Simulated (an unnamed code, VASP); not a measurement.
## MnSb in VASP and in the unnamed code

POSCAR

```
MnSb
1.0
    0.0000000000      2.7950160000      2.7950160000
    2.7950160000      0.0000000000      2.7950160000
    2.7950160000      2.7950160000      0.0000000000
Sb Mn
1 1
Direct
    0.5000000000      0.5000000000      0.5000000000
    0.0000000000      0.0000000000      0.0000000000
```

Contents of INCAR.step1:

```
SYSTEM = MnSb
ALGO = Normal ; EDIFF = 1E-4
ENCUT = 600 ; GGA = PE
ISMEAR = -1 ; ISPIN = 2
LASPH = .True. ; LCHARG = .False.
LDAU = .True. ; LDAUJ = 0 0
LDAUL = -1 2 ; LDAUTYPE = 2
LDAUU = 0 8 ; LMAXMIX = 4
LREAL = .False. ; LWAVE = .True.
MAGMOM = 0 4 ; NELM = 150
PREC = Accurate ; SIGMA = 0.05
```

Contents of INCAR.step2:

```
SYSTEM = MnSb
ALGO = Normal ; EDIFF = 1E-6
EDIFFG = -0.01 ; ENCUT = 600
IBRION = 2 ; ISIF = 3
ISMEAR = -1 ; ISPIN = 2
ISTART = 1 ; LASPH = .True.
LCHARG = .False. ; LDAU = .True.
LDAUJ = 0 0 ; LDAUL = -1 2
LDAUPRINT = 1 ; LDAUTYPE = 2
LDAUU = 0 8 ; LMAXMIX = 4
LMIXTAU = .True. ; LORBIT = 11
LREAL = .False. ; LWAVE = .False.
MAGMOM = 0 4 ; METAGGA = R2SCAN
NELM = 150 ; NSW = 60
PREC = Accurate ; SIGMA = 0.05
```

The input KPOINTS:

```
k-points
0
Gamma
  8 8 8
  0 0 0
```

Contents of input.yaml:

```yaml
crystal:
  lattice:
    - [0.0, 2.795016, 2.795016]
    - [2.795016, 0.0, 2.795016]
    - [2.795016, 2.795016, 0.0]
  atoms:
    - { symbol: Sb, position: [0.5, 0.5, 0.5] }
    - { symbol: Mn, position: [0.0, 0.0, 0.0], spin: 4.0 }
hamiltonian:
  xc: r2scan
  pseudopotentials: { kind: paw }
  hubbard: { sites: [{ species: Mn, l: d, u_eff: 8.0 }] }
magnetization:
  spin_polarized: true
kpoints:
  mp_grid: { grid: [8, 8, 8] }
scf:
  occupations: { method: fermi_dirac, width: 0.05 }
output:
  forces: true
  stress: true
  eigenvalues: true
  write_density: true
  write_potential: true
  elf: true
  volumetric_format: npy
relax:
  f_tol: 0.01
  max_steps: 40
  cell: { stress_tol: 0.05 }
```

Alike in both runs: task relaxation of cell and atoms; functional r2SCAN; k mesh 8 × 8 × 8; occupations fermi-dirac, width 0.05 eV; collinear spin; Hubbard terms Mn d U = 8.0 eV.

```csv
,VASP,unnamed code
version,VASP 6.6.1,unnamed code
potentials or method,"VASP PAW PBE potentials, release 64 (Sb, Mn_pv)",unnamed-code PAW
plane-wave cutoff (eV),600,500
valence electrons in the cell,18,30
```

The unnamed code gave:

```
gap on the k mesh at the Fermi level, each at its own relaxed structure (eV) : none
net moment per atom (μB)                                                     : 2.14
size of the moment on the site where the two differ most (μB)                : 4.76
relaxed volume (Å³/atom)                                                     : 26.16
relaxed length of the cell vector where the two differ most in proportion (Å)              : 4.198
```

Which values does VASP return?

gap on the k mesh at the Fermi level, each at its own relaxed structure (eV): none; net moment per atom (μB): 0.87; size of the moment on the site where the two differ most (μB): 1.15; relaxed volume (Å³/atom): 24.76; relaxed length of the cell vector where the two differ most in proportion (Å): 4.122.

The net moments are unlike, so the other rows may belong to different states. VASP's potentials were made for PBE, not for r2SCAN. Site moments also hang on the region over which each program counts them. The programs project onto different local orbitals, so the same U acts differently, and such runs can settle in different states. A gap of «none» marks a metal or a gap that the smearing closes. VASP's potentials hold 18 valence electrons a cell and the unnamed code's 30, so a difference there can come from the potentials and not from the codes.

Spin-orbit coupling is off throughout. Noted on the unnamed code's run: the magnetic or orbital state may not be the lowest; the volume moved by over 15 %; the plane-wave basis is chosen anew once the cell has moved, so the energies of steps on either side of that aren't comparable.

How long it took:

- unnamed code: 34 s of wall time on 2 threads of an Arm Neoverse V2, started by `dft run input.yaml --threads 2 --pin off --max-ram 5632MiB --backend cpu --events-out ev --progress --plain --runs-dir out`.

Each run was timed once on a shared host, so it is rough. The unnamed code's time covers its whole relaxation, of 6 steps. The unnamed code was a development build. These times show the scale of the cost.
